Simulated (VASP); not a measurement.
# CdS in VASP: notebook

The runs below take CdS through single point, with PBE.

Everything below comes from runs of VASP 6.6.1. Logs are shortened: lines on timing, memory, paths and dates and some standing lists are left out, and cuts for length are marked.

## 1. The cell of the first run

The typed cell holds 4 atoms: a = 4.207 Å, b = 4.200 Å, c = 6.795 Å, α = 90.50°, β = 89.66°, γ = 119.89°.

The cell was generated, and may not be a known phase.

## 2. Single point, PBE

Input file INCAR:

```
  PREC = Accurate
  ENCUT = 520
  EDIFF = 1E-6
  ISMEAR = 0
  SIGMA = 0.1
  LREAL = False
  LASPH = True
  NELM = 100
  ALGO = Normal
  ISIF = 2
  LWAVE = False
  LCHARG = True
  GGA = PE
  LELF = True
  LVHAR = True
  NBANDS = 26
```

Input file KPOINTS:

```
Automatic mesh
0
Gamma
  4 4 4
```

Input file POSCAR:

```
CdS
1.0
    4.1321712126     -0.7749996696     -0.1651306870
   -1.3716048696      3.9303091937      0.5599705382
    0.1270093231     -0.9771741806      6.7235446287
Cd S
2 2
Direct
    0.7814543247      0.8434106170      0.6748936269
    0.1117093552      0.5093112628      0.1748281835
    1.1150538220      0.5116282936      0.7970876835
    0.7774354882      0.8438928067      0.2972435362
```

Potentials or basis: VASP PAW PBE potentials, release 64 (Cd, S).

Run with:

```
$ cat potpaw_PBE.64/Cd/POTCAR potpaw_PBE.64/S/POTCAR > POTCAR
$ mpirun -np 1 vasp_std > vasp.out
```

OUTCAR:

```text
PREC = Accurate
   ENCUT = 520
   EDIFF = 1E-6
   ISMEAR = 0
   LREAL = False
   LASPH = True
   NELM = 100
   ISIF = 2
   GGA = PE

 ion  position               nearest neighbor table
   1  0.781  0.843  0.675-   3 2.57   3 2.57   4 2.57   3 2.57
   2  0.112  0.509  0.175-   4 2.57   3 2.57   4 2.57   4 2.57
   3  0.115  0.512  0.797-   1 2.57   1 2.57   2 2.57   1 2.57
   4  0.777  0.844  0.297-   2 2.57   1 2.57   2 2.57   2 2.57

  LATTYP: Found a triclinic cell.
 ALAT       =     4.2002615728
 B/A-ratio  =     1.0025589338
 C/A-ratio  =     1.6178444744
 COS(alpha) =     0.0027239200
 COS(beta)  =     0.0087524864
 COS(gamma) =     0.4995682352

  Lattice vectors:

 A1 = (  -1.3716048696,   3.9303091937,   0.5599705382)
 A2 = (   2.7605663430,   3.1553095241,   0.3948398512)
 A3 = (  -0.1270093231,   0.9771741806,  -6.7235446287)

Analysis of symmetry for initial positions (statically):
=====================================================================
 Subroutine PRICEL returns:
 Original cell was already a primitive cell.

 Routine SETGRP: Setting up the symmetry group for a
 triclinic supercell.

 Subroutine GETGRP returns: Found  1 space group operations
 (whereof  1 operations were pure point group operations)
 out of a pool of  2 trial point group operations.

The static configuration has the point symmetry C_1 .

Analysis of symmetry for dynamics (positions and initial velocities):
=====================================================================
 Subroutine PRICEL returns:
 Original cell was already a primitive cell.

 Routine SETGRP: Setting up the symmetry group for a
 triclinic supercell.

 Subroutine GETGRP returns: Found  1 space group operations
 (whereof  1 operations were pure point group operations)
 out of a pool of  2 trial point group operations.

The dynamic configuration has the point symmetry C_1 .

 Subroutine INISYM returns: Found  1 space group operations
 (whereof  1 operations are pure point group operations),
 and found     1 'primitive' translations

----------------------------------------------------------------------------------------
[... 90 lines left out ...]
   ICHARG =      2    charge: 1-file 2-atom 10-const
   ISPIN  =      1    spin polarized calculation?
   LNONCOLLINEAR =      F non collinear calculations
   LSORBIT =      F    spin-orbit coupling
   LASPH  =      T    aspherical Exc in radial PAW
   ENCUT  =  520.0 eV  38.22 Ry    6.18 a.u.   7.82  7.81 12.63*2*pi/ulx,y,z
   NELM   =    100;   NELMIN=  2; NELMDL= -5     # of ELM steps
   EDIFF  = 0.1E-05   stopping-criterion for ELM
   LREAL  =      F    real-space projection
   EDIFFG = 0.1E-04   stopping-criterion for IOM
   NSW    =      0    number of steps for IOM
   IBRION =     -1    ionic relax: 0-MD 1-quasi-New 2-CG
   NFREE  =      0    steps in history (QN), initial steepest desc. (CG)
   ISIF   =      2    stress and relaxation
   ISYM   =      2    0-nonsym 1-usesym 2-fastsym
   POTIM  = 0.5000    time-step for ionic-motion
   TEBEG  =    0.0;   TEEND  =   0.0 temperature during run
   PSTRESS=    0.0 pullay stress
   NELECT =      36.0000    total number of electrons
   NUPDOWN=      -1.0000    fix difference up-down
   EMIN   =  10.00;   EMAX   =-10.00  energy-range for DOS
   EFERMI =   0.00;   METHOD = LEGACY
   ISMEAR =     0;   SIGMA  =   0.10  broadening in eV -4-tet -1-fermi 0-gaus
   EFERMI_NEDOS =   21; number of points for ismear=-14 and -15
   IALGO  =     38    algorithm
   IMIX   =      4    mixing-type and parameters
     AMIX     =   0.40;   BMIX     =  1.00
     AMIX_MAG =   1.60;   BMIX_MAG =  1.00
  volume/ion in A,a.u.               =      26.03       175.65
  Fermi-wavevector in a.u.,A,eV,Ry     =   1.149047  2.171384 17.963889  1.320309
  Thomas-Fermi vector in A             =   2.285719
   LORBIT       =      0    0 simple, 1 ext, 2 COOP (PROOUT), +10 PAW based schemes
   GGA     = PE    functional components
   LHFCALC =     F    Hartree Fock is set to
   AEXX    =    0.0000 exact exchange contribution
   IVDW    =     0    specifies the selected vdW correction
   LEPSILON=     F    determine dielectric tensor
   LRPA    =     F    only Hartree local field effects (RPA)
 non-spin polarized calculation
 Gauss-broadening in eV      SIGMA  =   0.10
  energy-cutoff  :      520.00
  volume of cell :      104.12
 maximum number of plane-waves:      2827
   NGX = 15   NGY = 15   NGZ = 25

 number of electron      35.9999997 magnetization

 Free energy of the ion-electron system (eV)
  ---------------------------------------------------
  ext. energy  EPLUGINS =         0.00000000
  ---------------------------------------------------
  free energy    TOTEN  =       -12.26884550 eV

  energy without entropy =      -12.26884550  energy(sigma->0) =      -12.26884550

 E-fermi :   1.3653     XC(G=0):  -8.9161

 val. band max:        0.9284755192   @ k =   0.0000   0.0000   0.0000
 cond. band min:       2.0356991513   @ k =   0.0000   0.0000   0.0000
 fundamental gap:      1.1072236321
 Fermi energy:         1.3652750536

 k-point     1 :       0.0000    0.0000    0.0000
  band No.  band energies     occupation
      1     -11.1641      2.00000
      2     -10.7710      2.00000
      3      -6.6342      2.00000
      4      -6.6271      2.00000
      5      -6.6270      2.00000
      6      -6.5535      2.00000
[... 685 lines left out ...]
     25       8.5961      0.00000
     26       9.2658      0.00000

 [... further k-points ...]

------------------------ aborting loop because EDIFF is reached ----------------------------------------

  FORCE on cell =-STRESS in cart. coord.  units (eV):
  Direction    XX          YY          ZZ          XY          YZ          ZX
  --------------------------------------------------------------------------------------
  -------------------------------------------------------------------------------------
  Total        0.1752475      0.1865627      0.3616107     -0.0173066      0.0490799     -0.0448121
  in kB        2.6967992      2.8709230      5.5646531     -0.2663232      0.7552673     -0.6895910
  external PRESSURE =       3.7107918 kB  Pullay stress =       0.0000000 kB

 VOLUME and BASIS-vectors are now :
 -----------------------------------------------------------------------------
  energy-cutoff  :      520.00
  volume of cell :      104.12
      direct lattice vectors                 reciprocal lattice vectors
     4.132171213 -0.774999670 -0.165130687     0.259067050  0.089258579  0.008078663
    -1.371604870  3.930309194  0.559970538     0.051597752  0.267048721  0.037837143
     0.127009323 -0.977174181  6.723544629     0.002065384 -0.020048961  0.145778217

 POSITION                                       TOTAL-FORCE (eV/Angst)
 -----------------------------------------------------------------------------------
      2.15799      2.04975      4.88092        -0.003319      0.001445      0.001101
     -0.21477      1.74434      1.44222         0.004088      0.000354      0.002093
     -0.12509      1.14280      5.62675        -0.001684     -0.002527      0.002235
      2.09276      2.42379      2.34271         0.000915      0.000728     -0.005428
 -----------------------------------------------------------------------------------
    total drift:                                0.000171     -0.000260      0.000381

  FREE ENERGIE OF THE ION-ELECTRON SYSTEM (eV)
  ---------------------------------------------------
  free  energy   TOTEN  =       -12.2688454972 eV

  energy  without entropy=      -12.2688454972  energy(sigma->0) =      -12.26884550
```

OSZICAR:

```text
N       E                     dE             d eps       ncg     rms          rms(c)
DAV:   1     0.246299568163E+03    0.24630E+03   -0.17381E+04  1872   0.126E+03
DAV:   2     0.343016390723E+00   -0.24596E+03   -0.23768E+03  2068   0.317E+02
DAV:   3    -0.132370668397E+02   -0.13580E+02   -0.13499E+02  2208   0.742E+01
DAV:   4    -0.133822554723E+02   -0.14519E+00   -0.14505E+00  2162   0.743E+00
DAV:   5    -0.133844694996E+02   -0.22140E-02   -0.22139E-02  2198   0.918E-01    0.104E+01
DAV:   6    -0.122906797435E+02    0.10938E+01   -0.19581E+00  2416   0.139E+01    0.832E+00
DAV:   7    -0.122709993534E+02    0.19680E-01   -0.68594E-01  1980   0.438E+00    0.399E+00
DAV:   8    -0.122698067252E+02    0.11926E-02   -0.76237E-02  2058   0.270E+00    0.483E-01
DAV:   9    -0.122683527517E+02    0.14540E-02   -0.13429E-02  2112   0.138E+00    0.138E-01
DAV:  10    -0.122686854305E+02   -0.33268E-03   -0.11989E-03  1994   0.314E-01    0.123E-01
DAV:  11    -0.122688477639E+02   -0.16233E-03   -0.25220E-04  2122   0.107E-01    0.886E-02
DAV:  12    -0.122688438398E+02    0.39241E-05   -0.13091E-04  1964   0.789E-02    0.128E-02
DAV:  13    -0.122688446495E+02   -0.80978E-06   -0.17100E-05  2272   0.271E-02    0.812E-03
DAV:  14    -0.122688454972E+02   -0.84767E-06   -0.24454E-06  1660   0.132E-02
   1 F= -.12268845E+02 E0= -.12268845E+02  d E =-.595173E-11
```

stdout:

```text
POSCAR found type information on POSCAR CdS
 POSCAR found :  2 types and       4 ions
 scaLAPACK will be used
 LDA part: xc-table for (Slater+PW92), standard interpolation
 POSCAR, INCAR and KPOINTS ok, starting setup
 FFT: planning ... GRIDC
 FFT: planning ... GRID_SOFT
 FFT: planning ... GRID
 WAVECAR not read
 entering main loop
```

It took 73 s on 1 thread of Intel Xeon Platinum 8259CL at 2.50GHz (Skylake/Cascade Lake), shared host; peak memory 0.26 GiB.

Results:

- Free energy: -12.2688 eV
- Pressure: 0.4 GPa
- Largest force: 0.006 eV/Å
- Band gap on the k mesh: 1.11 eV

Forces on the atoms (eV/Å):
```
Cd  -0.003  0.001  0.001
Cd   0.004  0.000  0.002
S   -0.002 -0.003  0.002
S    0.001  0.001 -0.005
```

Caveat: the k points lie up to 0.43 Å⁻¹ apart.

## 3. Single point, PBE

Input file INCAR:

```
ALGO = Normal ; EDIFF = 1E-6
ENCUT = 520 ; GGA = PE
ISIF = 2 ; ISMEAR = 0
LASPH = True ; LCHARG = False
LREAL = False ; LWAVE = False
NBANDS = 46 ; NELM = 100
PREC = Accurate ; SIGMA = 0.1
```

Input file KPOINTS:

```
k-points
0
Gamma
  4 4 1
```

Input file POSCAR:

```
CdS
1.0
   -3.6253092079      2.0961948241     -0.0125989680
   -3.6293576591     -2.1029666731     -0.0096848026
   -0.0739540720     -0.0094330430     13.6884219037
Cd S
4 4
Direct
    0.7801998649      0.7803682265      0.3369169970
    0.7797951946      0.7851986804      0.8366709730
    0.1176538516      0.1073262424      0.0868507459
    0.1108921488      0.1168930540      0.5867671256
    0.1134269361      0.1139806060      0.3992557531
    0.1131403899      0.1183804502      0.8992065914
    0.7837457209      0.7732447153      0.1493258801
    0.7780156699      0.7814778018      0.6490589641
```

Potentials or basis: VASP PAW PBE potentials, release 64 (Cd, S).

Run with:

```
$ cat potpaw_PBE.64/Cd/POTCAR potpaw_PBE.64/S/POTCAR > POTCAR
$ mpirun -np 1 vasp_std > vasp.out
```

Wall time 1.8 min (1 thread of Intel Xeon Platinum 8259CL at 2.50GHz (Skylake/Cascade Lake), shared host); peak memory 0.34 GiB.

It converged, with:

- Free energy: -24.5303 eV
- Pressure: 0.3 GPa
- Largest force: 0.017 eV/Å
- Band gap on the k mesh: 1.09 eV

Forces on the atoms (eV/Å):
```
Cd   0.002  0.002  0.005
Cd   0.006  0.004  0.012
Cd   0.001 -0.012  0.006
Cd   0.008  0.012  0.009
S   -0.001  0.000 -0.012
S    0.005  0.005 -0.009
S   -0.010 -0.003 -0.012
S   -0.011 -0.006  0.000
```

Stress tensor (GPa, compression positive):
```
 0.37 -0.02  0.03
-0.02  0.33  0.02
 0.03  0.02  0.14
```

Levels at points of the mesh, in eV from the valence-band top:
| k point | band 32 | band 33 | band 34 | band 35 | band 36 | band 37 | band 38 | band 39 | band 40 | band 41 |
| --- | --- | --- | --- | --- | --- | --- | --- | --- | --- | --- |
| (0.00, 0.00, 0.00) | -0.36 | -0.36 | -0.05 | -0.01 | 0.00 | 1.09 | 2.74 | 2.75 | 2.75 | 6.12 |
| (0.50, 0.00, 0.00) | -1.25 | -1.24 | -1.23 | -1.20 | -0.69 | 3.43 | 3.43 | 3.60 | 3.87 | 5.09 |
| (0.00, 0.50, 0.00) | -1.24 | -1.23 | -1.23 | -1.21 | -0.68 | 3.41 | 3.43 | 3.62 | 3.89 | 5.13 |
| (0.50, 0.50, 0.00) | -1.25 | -1.25 | -1.24 | -1.19 | -0.70 | 3.42 | 3.44 | 3.58 | 3.86 | 5.06 |

Caveat: the k points lie up to 0.46 Å⁻¹ apart.

## 4. Single point, PBE

Input file INCAR:

```
ALGO = Normal
EDIFF = 1E-7
ENCUT = 520
GGA = PE
ISIF = 2
ISMEAR = 0
LASPH = T
LCHARG = T
LELF = T
LREAL = F
LVHAR = T
LWAVE = F
NBANDS = 26
NELM = 80
PREC = Accurate
SIGMA = 0.02
```

Input file KPOINTS:

```
k-points
0
Gamma
  8 8 4
```

Input file POSCAR:

```
CdS
1.0
    3.6340600742     -2.0985050061      0.0147225496
    3.6340600742      2.0985050061      0.0147225496
   -0.0303798005      0.0000000000      6.8279347988
Cd S
2 2
Direct
    0.2194734571      0.2194734571      0.6743263351
    0.8862648885      0.8862648885      0.1743263671
    0.8861677028      0.8861677028      0.7977005194
    0.2196590633      0.2196590633      0.2976998085
```

Run with:

```
$ cat potpaw_PBE.64/Cd/POTCAR potpaw_PBE.64/S/POTCAR > POTCAR
$ mpirun -np 1 vasp_std > vasp.out
```

Wall time 3.3 min (1 thread of Intel Xeon Platinum 8259CL at 2.50GHz (Skylake/Cascade Lake), shared host); peak memory 0.34 GiB.

Results (log left out):

| Item | Value |
| --- | --- |
| Free energy | -12.2993 eV |
| Pressure | 0.3 GPa |
| Band gap on the k mesh | 1.11 eV |

Levels at points of the mesh, in eV from the valence-band top:
```tsv
k point	band 15	band 16	band 17	band 18	band 19	band 20	band 21	band 22
(0.00, 0.00, 0.00)	-0.69	-0.04	0.00	0.00	1.11	2.74	6.48	6.48
(0.50, 0.00, 0.00)	-2.45	-1.72	-1.19	-0.69	3.62	3.88	5.12	6.25
(0.50, 0.50, 0.00)	-2.45	-1.73	-1.18	-0.69	3.62	3.87	5.12	6.25
(0.00, 0.00, 0.50)	-0.36	-0.36	-0.36	-0.36	2.76	2.76	6.14	6.14
(0.50, 0.00, 0.50)	-1.24	-1.24	-1.23	-1.23	3.45	3.46	5.35	5.35
(0.50, 0.50, 0.50)	-1.24	-1.24	-1.23	-1.23	3.45	3.46	5.35	5.35
```

## 5. Overview

| cell | k mesh | smearing | gap on the mesh (eV) | pressure (GPa) | largest force (eV/Å) |
| --- | --- | --- | --- | --- | --- |
| a = 4.207, b = 4.200, c = 6.795 Å, angles 90.5, 89.7, 119.9°, 4 atoms, atomic positions A | 4 × 4 × 4 | gaussian 0.1 eV | 1.11 | 0.4 | 0.01 |
| a = 4.188, b = 4.195, c = 13.689 Å, angles 89.8, 89.9, 60.1°, 8 atoms, atomic positions B | 4 × 4 × 1 | gaussian 0.1 eV | 1.09 | 0.3 | 0.02 |
| a = 4.196, b = 4.196, c = 6.828 Å, angles 90.0, 90.0, 60.0°, 4 atoms, atomic positions C | 8 × 8 × 4 | gaussian 0.02 eV | 1.11 | 0.3 | - |

Alike in all rows: task single point; level PBE; potentials or basis VASP PAW PBE potentials, release 64 (Cd, S); no spin polarisation; cutoff (eV) 520.

Caveats: some runs use coarse meshes.

Absolute energies hang on the potentials; compare differences alone.
